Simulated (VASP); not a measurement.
# Ir (Im-3m) in VASP: a series of runs

Ir is run at these levels: PBE; tasks: single point, relaxation of cell and atoms.

Program: VASP 6.6.1. These are calculated values, not measurements. Logs are shortened: lines on timing, memory, paths and dates and some standing lists are left out, and cuts for length are marked.

### Step 1. The cell of the first run

Symmetry: Im-3m, No. 229, cubic system. The conventional cell has a = 3.048 Å, b = 3.048 Å, c = 3.048 Å, α = 90.00°, β = 90.00°, γ = 90.00°. Ir (site symmetry m-3m) has 14 Ir at 2.64 to 3.05 Å within 3.5 Å.

This isn't the form of Ir at room conditions, which is fcc.

### Step 2. Single point, PBE (14.16 Å³/atom)

Contents of INCAR:

```
SYSTEM = Ir
PREC = Accurate
ENCUT = 520
EDIFF = 1E-7
ISMEAR = -1
SIGMA = 0.08
LREAL = .False.
LASPH = .True.
NELM = 60
ALGO = Normal
ISIF = 2
LWAVE = .False.
LCHARG = .True.
GGA = PE
LELF = .True.
LVHAR = .True.
NBANDS = 10
```

Contents of KPOINTS:

```
regular mesh
0
Gamma
  19 19 19
  0 0 0
```

Contents of POSCAR:

```
Ir
1.0
   -1.5240431802      1.5240431802      1.5240431802
    1.5240431802     -1.5240431802      1.5240431802
    1.5240431802      1.5240431802     -1.5240431802
Ir
1
Direct
    0.0000000000      0.0000000000      0.0000000000
```

Potentials or basis: VASP PAW PBE potentials, release 64 (Ir).

The run is started by

```sh
cat potpaw_PBE.64/Ir/POTCAR > POTCAR
mpirun -np 1 vasp_std > vasp.out
```

OUTCAR:

```text
SYSTEM = Ir
   PREC = Accurate
   ENCUT = 520
   EDIFF = 1E-7
   ISMEAR = -1
   LREAL = .False.
   LASPH = .True.
   NELM = 60
   ISIF = 2
   GGA = PE

 ion  position               nearest neighbor table
   1  0.000  0.000  0.000-

  LATTYP: Found a body centered cubic cell.
 ALAT       =     3.0480863604

  Lattice vectors:

 A1 = (  -1.5240431802,   1.5240431802,   1.5240431802)
 A2 = (   1.5240431802,  -1.5240431802,   1.5240431802)
 A3 = (   1.5240431802,   1.5240431802,  -1.5240431802)

Analysis of symmetry for initial positions (statically):
=====================================================================
 Subroutine PRICEL returns:
 Original cell was already a primitive cell.

 Routine SETGRP: Setting up the symmetry group for a
 body centered cubic supercell.

 Subroutine GETGRP returns: Found 48 space group operations
 (whereof 48 operations were pure point group operations)
 out of a pool of 48 trial point group operations.

The static configuration has the point symmetry O_h .

Analysis of symmetry for dynamics (positions and initial velocities):
=====================================================================
 Subroutine PRICEL returns:
 Original cell was already a primitive cell.

 Routine SETGRP: Setting up the symmetry group for a
 body centered cubic supercell.

 Subroutine GETGRP returns: Found 48 space group operations
 (whereof 48 operations were pure point group operations)
 out of a pool of 48 trial point group operations.

The dynamic configuration has the point symmetry O_h .

 Subroutine INISYM returns: Found 48 space group operations
 (whereof 48 operations are pure point group operations),
 and found     1 'primitive' translations

----------------------------------------------------------------------------------------

                                     Primitive cell

  volume of cell :      14.1596

  direct lattice vectors                    reciprocal lattice vectors
    -1.524043180  1.524043180  1.524043180     0.000000000  0.328074694  0.328074694
     1.524043180 -1.524043180  1.524043180     0.328074694  0.000000000  0.328074694
     1.524043180  1.524043180 -1.524043180     0.328074694  0.328074694  0.000000000

  length of vectors
     2.639720221  2.639720221  2.639720221     0.463967682  0.463967682  0.463967682

  position of ions in fractional coordinates (direct lattice)
     0.000000000  0.000000000  0.000000000

  ion indices of the primitive-cell ions
   primitive index   ion index
                 1           1

----------------------------------------------------------------------------------------

 KPOINTS: regular mesh

Automatic generation of k-mesh.
 Grid dimensions read from file:
 generate k-points for:   19   19   19

 Generating k-lattice:

  Cartesian coordinates                     Fractional coordinates (reciprocal lattice)
     0.000000000  0.017267089  0.017267089     0.052631579  0.000000000  0.000000000
     0.017267089  0.000000000  0.017267089     0.000000000  0.052631579  0.000000000
     0.017267089  0.017267089  0.000000000     0.000000000  0.000000000  0.052631579

  Length of vectors
     0.024419352  0.024419352  0.024419352

  Shift w.r.t. Gamma in fractional coordinates (k-lattice)
     0.000000000  0.000000000  0.000000000

 Subroutine IBZKPT returns following result:
 ===========================================

 Found    220 irreducible k-points:

 Following reciprocal coordinates:
            Coordinates               Weight
  0.000000  0.000000  0.000000      1.000000
  0.052632  0.000000  0.000000     12.000000
  0.105263  0.000000  0.000000     12.000000
  0.157895  0.000000  0.000000     12.000000
  0.210526  0.000000  0.000000     12.000000
  0.263158  0.000000  0.000000     12.000000
[... 16 lines left out ...]
  0.263158  0.105263  0.000000     48.000000
  0.315789  0.105263  0.000000     48.000000
 [... further k-points ...]
   k-points           NKPTS =    220   k-points in BZ     NKDIM =    220   number of bands    NBANDS=     10
   number of dos      NEDOS =    301   number of ions     NIONS =      1
   total plane-waves  NPLWV =   8000
   dimension x,y,z NGX =    20 NGY =   20 NGZ =   20
   dimension x,y,z NGXF=    40 NGYF=   40 NGZF=   40
   ions per type =               1
   NGX,Y,Z   is equivalent  to a cutoff of  12.60, 12.60, 12.60 a.u.
   NGXF,Y,Z  is equivalent  to a cutoff of  25.19, 25.19, 25.19 a.u.
 SYSTEM =  Ir
   PREC   = accura    normal or accurate (medium, high low for compatibility)
   ISTART =      0    job   : 0-new  1-cont  2-samecut
   ICHARG =      2    charge: 1-file 2-atom 10-const
   ISPIN  =      1    spin polarized calculation?
   LNONCOLLINEAR =      F non collinear calculations
   LSORBIT =      F    spin-orbit coupling
   LASPH  =      T    aspherical Exc in radial PAW
   ENCUT  =  520.0 eV  38.22 Ry    6.18 a.u.   4.91  4.91  4.91*2*pi/ulx,y,z
   NELM   =     60;   NELMIN=  2; NELMDL= -5     # of ELM steps
   EDIFF  = 0.1E-06   stopping-criterion for ELM
   LREAL  =      F    real-space projection
   EDIFFG = 0.1E-05   stopping-criterion for IOM
   NSW    =      0    number of steps for IOM
   IBRION =     -1    ionic relax: 0-MD 1-quasi-New 2-CG
   NFREE  =      0    steps in history (QN), initial steepest desc. (CG)
   ISIF   =      2    stress and relaxation
   ISYM   =      2    0-nonsym 1-usesym 2-fastsym
   POTIM  = 0.5000    time-step for ionic-motion
   TEBEG  =    0.0;   TEEND  =   0.0 temperature during run
   PSTRESS=    0.0 pullay stress
   NELECT =       9.0000    total number of electrons
   NUPDOWN=      -1.0000    fix difference up-down
   EMIN   =  10.00;   EMAX   =-10.00  energy-range for DOS
   EFERMI =   0.00;   METHOD = LEGACY
   ISMEAR =    -1;   SIGMA  =   0.08  broadening in eV -4-tet -1-fermi 0-gaus
   EFERMI_NEDOS =   21; number of points for ismear=-14 and -15
   IALGO  =     38    algorithm
   IMIX   =      4    mixing-type and parameters
     AMIX     =   0.40;   BMIX     =  1.00
     AMIX_MAG =   1.60;   BMIX_MAG =  1.00
  volume/ion in A,a.u.               =      14.16        95.55
  Fermi-wavevector in a.u.,A,eV,Ry     =   1.407576  2.659932 26.956802  1.981269
  Thomas-Fermi vector in A             =   2.529821
   LORBIT       =      0    0 simple, 1 ext, 2 COOP (PROOUT), +10 PAW based schemes
   GGA     = PE    functional components
   LHFCALC =     F    Hartree Fock is set to
   AEXX    =    0.0000 exact exchange contribution
   IVDW    =     0    specifies the selected vdW correction
   LEPSILON=     F    determine dielectric tensor
   LRPA    =     F    only Hartree local field effects (RPA)
 non-spin polarized calculation
  energy-cutoff  :      520.00
  volume of cell :       14.16
 maximum number of plane-waves:       394
   NGX =  9   NGY =  9   NGZ =  9

 number of electron       8.9999999 magnetization

 Free energy of the ion-electron system (eV)
  ---------------------------------------------------
  ext. energy  EPLUGINS =         0.00000000
  ---------------------------------------------------
  free energy    TOTEN  =        -8.18130251 eV

  energy without entropy =       -8.13302157  energy(sigma->0) =       -8.15716204

 E-fermi :  10.1363     XC(G=0): -13.9642

 val. band max:       10.1340590343   @ k =   0.3158   0.1053   0.0000
 cond. band min:      10.1382936492   @ k =   0.3158   0.2632   0.1053
 fundamental gap:      0.0042346149
 Fermi energy:        10.1363042317

 k-point     1 :       0.0000    0.0000    0.0000
  band No.  band energies     occupation
      1      -0.7101      2.00000
      2       6.4184      2.00000
      3       6.4184      2.00000
      4       6.4184      2.00000
      5       9.5734      1.99824
      6       9.5734      1.99824
      7      27.1013      0.00000
      8      27.1013      0.00000
      9      27.1013      0.00000
     10      38.3582      0.00000

 k-point     2 :       0.0526    0.0000    0.0000
  band No.  band energies     occupation
      1      -0.5793      2.00000
      2       6.3565      2.00000
      3       6.4147      2.00000
      4       6.5350      2.00000
      5       9.4858      1.99941
      6       9.5773      1.99815
      7      27.1834      0.00000
      8      27.2943      0.00000
      9      27.3074      0.00000
     10      37.0029      0.00000

 k-point     3 :       0.1053    0.0000    0.0000
  band No.  band energies     occupation
      1      -0.1982      2.00000
      2       6.1818      2.00000
      3       6.3926      2.00000
      4       6.8806      2.00000
      5       9.2764      1.99996
      6       9.5915      1.99780
      7      27.3638      0.00000
      8      27.7424      0.00000
      9      27.9117      0.00000
     10      35.2539      0.00000

 k-point     4 :       0.1579    0.0000    0.0000
  band No.  band energies     occupation
      1       0.3941      2.00000
      2       5.9231      2.00000
      3       6.3341      2.00000
      4       7.4420      2.00000
      5       9.0720      2.00000
      6       9.6222      1.99677
      7      27.4161      0.00000
      8      27.9969      0.00000
      9      28.8743      0.00000
     10      34.0505      0.00000
[... 222 lines left out ...]
 k-point    22 :       0.2105    0.1053   -0.0000
  band No.  band energies     occupation
      1       2.1495      2.00000
      2       5.3616      2.00000
      3       5.9380      2.00000
      4       8.8224      2.00000
      5       9.6624      1.99466
      6       9.9631      1.79412
      7      25.4351      0.00000
      8      26.6017      0.00000
      9      30.4988      0.00000
     10      31.1305      0.00000

 k-point    23 :       0.2632    0.1053    0.0000
  band No.  band energies     occupation
      1       2.6316      2.00000
      2       5.0849      2.00000
      3       6.2868      2.00000
      4       8.9931      2.00000
      5      10.0164      1.63466
      6      10.7959      0.00053
      7      23.4461      0.00000
      8      25.5493      0.00000
      9      29.5169      0.00000
     10      32.1733      0.00000

 k-point    24 :       0.3158    0.1053    0.0000
  band No.  band energies     occupation
      1       2.7984      2.00000
      2       4.8636      2.00000
      3       7.0066      2.00000
      4       9.2222      1.99998
      5      10.1341      1.01403
      6      11.9086      0.00000
      7      21.3893      0.00000
      8      24.6217      0.00000
      9      28.2856      0.00000
     10      33.5609      0.00000

 [... further k-points ...]

------------------------ aborting loop because EDIFF is reached ----------------------------------------

  FORCE on cell =-STRESS in cart. coord.  units (eV):
  Direction    XX          YY          ZZ          XY          YZ          ZX
  --------------------------------------------------------------------------------------
  -------------------------------------------------------------------------------------
  Total        2.0053370      2.0053370      2.0053370     -0.0000000     -0.0000000      0.0000000
  in kB      226.9060807    226.9060807    226.9060807     -0.0000000     -0.0000000      0.0000000
  external PRESSURE =     226.9060807 kB  Pullay stress =       0.0000000 kB

 VOLUME and BASIS-vectors are now :
 -----------------------------------------------------------------------------
  energy-cutoff  :      520.00
  volume of cell :       14.16
      direct lattice vectors                 reciprocal lattice vectors
    -1.524043180  1.524043180  1.524043180     0.000000000  0.328074694  0.328074694
     1.524043180 -1.524043180  1.524043180     0.328074694  0.000000000  0.328074694
     1.524043180  1.524043180 -1.524043180     0.328074694  0.328074694  0.000000000

 POSITION                                       TOTAL-FORCE (eV/Angst)
 -----------------------------------------------------------------------------------
      0.00000      0.00000      0.00000        -0.000000      0.000000     -0.000000
 -----------------------------------------------------------------------------------
    total drift:                                0.000000     -0.000000      0.000000

  FREE ENERGIE OF THE ION-ELECTRON SYSTEM (eV)
  ---------------------------------------------------
  free  energy   TOTEN  =        -8.1813025128 eV

  energy  without entropy=       -8.1330215685  energy(sigma->0) =       -8.15716204
```

Wall time 41 s (1 thread of Intel Xeon 8259CL, shared host); peak memory 0.16 GiB.

Results:

* Free energy: -8.1813 eV
* Pressure: 22.7 GPa
* Band gap on the k mesh: zero (an odd number of electrons rules out a gap without spin polarisation)

Levels at points of the mesh, in eV from the Fermi level:
```tsv
k point	band 2	band 3	band 4	band 5	band 6	band 7
(0.00, 0.00, 0.00)	-3.72	-3.72	-3.72	-0.56	-0.56	16.96
```

Caveat: the cell stands under pressure; spin-orbit coupling is left out, which moves the levels of the heavy elements.

### Step 3. Single point, PBE (14.60 Å³/atom)

This run uses another cell than the first one, of 14.60 Å³/atom.

Contents of INCAR:

```
SYSTEM = Ir
ALGO = Normal
EDIFF = 1E-6
ENCUT = 520
GGA = PE
ISIF = 2
ISMEAR = -1
LASPH = .TRUE.
LCHARG = .TRUE.
LELF = .TRUE.
LREAL = .FALSE.
LVHAR = .TRUE.
LWAVE = .FALSE.
NBANDS = 10
NELM = 100
PREC = Accurate
SIGMA = 0.08
```

Contents of KPOINTS:

```
k-points
0
G
  19 19 19
  0 0 0
```

Contents of POSCAR:

```
Ir
1.0
   -1.5398139508      1.5398139508      1.5398139508
    1.5398139508     -1.5398139508      1.5398139508
    1.5398139508      1.5398139508     -1.5398139508
Ir
1
Direct
    0.0000000000      0.0000000000      0.0000000000
```

Potentials or basis: VASP PAW PBE potentials, release 64 (Ir).

The run is started by

```sh
cat potpaw_PBE.64/Ir/POTCAR > POTCAR
mpirun -np 1 vasp_std > vasp.out
```

It took 40 s on 1 thread of Intel Xeon 8259CL, shared host; peak memory 0.15 GiB.

Results (log left out):

```
Free energy            : -8.2272 eV
Pressure               : 10.7 GPa
Band gap on the k mesh : zero (an odd number of electrons rules out a gap without spin polarisation)
```

Levels at points of the mesh, in eV from the Fermi level:
| k point | band 1 | band 2 | band 3 | band 4 | band 5 | band 6 | band 7 | band 8 | band 9 |
| --- | --- | --- | --- | --- | --- | --- | --- | --- | --- |
| (0.00, 0.00, 0.00) | -10.53 | -3.55 | -3.55 | -3.55 | -0.53 | -0.53 | 16.96 | 16.96 | 16.96 |

Caveat: the cell stands under pressure; spin-orbit coupling is left out, which moves the levels of the heavy elements.

### Step 4. Single point, PBE

This run uses another cell than the first one, of 15.06 Å³/atom.

Contents of INCAR:

```
PREC = Accurate ; ENCUT = 520
EDIFF = 1E-7 ; ISMEAR = -1
SIGMA = 0.08 ; LREAL = F
LASPH = T ; NELM = 100
ALGO = Normal ; ISIF = 2
LWAVE = F ; LCHARG = F
GGA = PE ; NBANDS = 10
```

Contents of KPOINTS:

```
regular mesh
0
Gamma
  19 19 19
```

Contents of POSCAR:

```
Ir
1.0
   -1.5555274233      1.5555274233      1.5555274233
    1.5555274233     -1.5555274233      1.5555274233
    1.5555274233      1.5555274233     -1.5555274233
Ir
1
Direct
    0.0000000000      0.0000000000      0.0000000000
```

The run is started by

```sh
cat potpaw_PBE.64/Ir/POTCAR > POTCAR
mpirun -np 1 vasp_std > vasp.out
```

Run time: 40 s. Hardware: 1 thread of Intel Xeon 8259CL, shared host; peak memory 0.15 GiB.

It converged, with:

* Free energy: -8.2426 eV
* Pressure: 0.4 GPa
* Band gap on the k mesh: zero (an odd number of electrons rules out a gap without spin polarisation)

Levels at points of the mesh, in eV from the Fermi level:
```csv
k point,band 2,band 3,band 4,band 5,band 6,band 7
"(0.00, 0.00, 0.00)",-3.39,-3.39,-3.39,-0.49,-0.49,16.94
```

Caveat: spin-orbit coupling is left out, which moves the levels of the heavy elements.

### Step 5. Single point, PBE (15.51 Å³/atom)

This run uses another cell than the first one, of 15.51 Å³/atom.

Contents of INCAR:

```
PREC = Accurate
ENCUT = 520
EDIFF = 1E-6
ISMEAR = -1
SIGMA = 0.08
LREAL = False
LASPH = True
NELM = 60
ALGO = Normal
ISIF = 2
LWAVE = False
LCHARG = True
GGA = PE
LELF = True
LVHAR = True
NBANDS = 10
```

KPOINTS is that of step 4.

Contents of POSCAR:

```
Ir
1.0
   -1.5709296866      1.5709296866      1.5709296866
    1.5709296866     -1.5709296866      1.5709296866
    1.5709296866      1.5709296866     -1.5709296866
Ir
1
Direct
    0.0000000000      0.0000000000      0.0000000000
```

The run is started by

```sh
cat potpaw_PBE.64/Ir/POTCAR > POTCAR
mpirun -np 1 vasp_std > vasp.out
```

Run time: 38 s. Hardware: 1 thread of Intel Xeon 8259CL, shared host; peak memory 0.16 GiB.

Results (log left out):

```
Free energy            : -8.2318 eV
Pressure               : -8.0 GPa
Band gap on the k mesh : zero (an odd number of electrons rules out a gap without spin polarisation)
```

Levels at points of the mesh, in eV from the Fermi level:
| k point | band 1 | band 2 | band 3 | band 4 | band 5 | band 6 | band 7 | band 8 | band 9 |
| --- | --- | --- | --- | --- | --- | --- | --- | --- | --- |
| (0.00, 0.00, 0.00) | -9.92 | -3.24 | -3.24 | -3.24 | -0.46 | -0.46 | 16.92 | 16.92 | 16.92 |

Caveat: the cell stands under tension; spin-orbit coupling is left out, which moves the levels of the heavy elements.

(Part 1 of 2 ends here.)
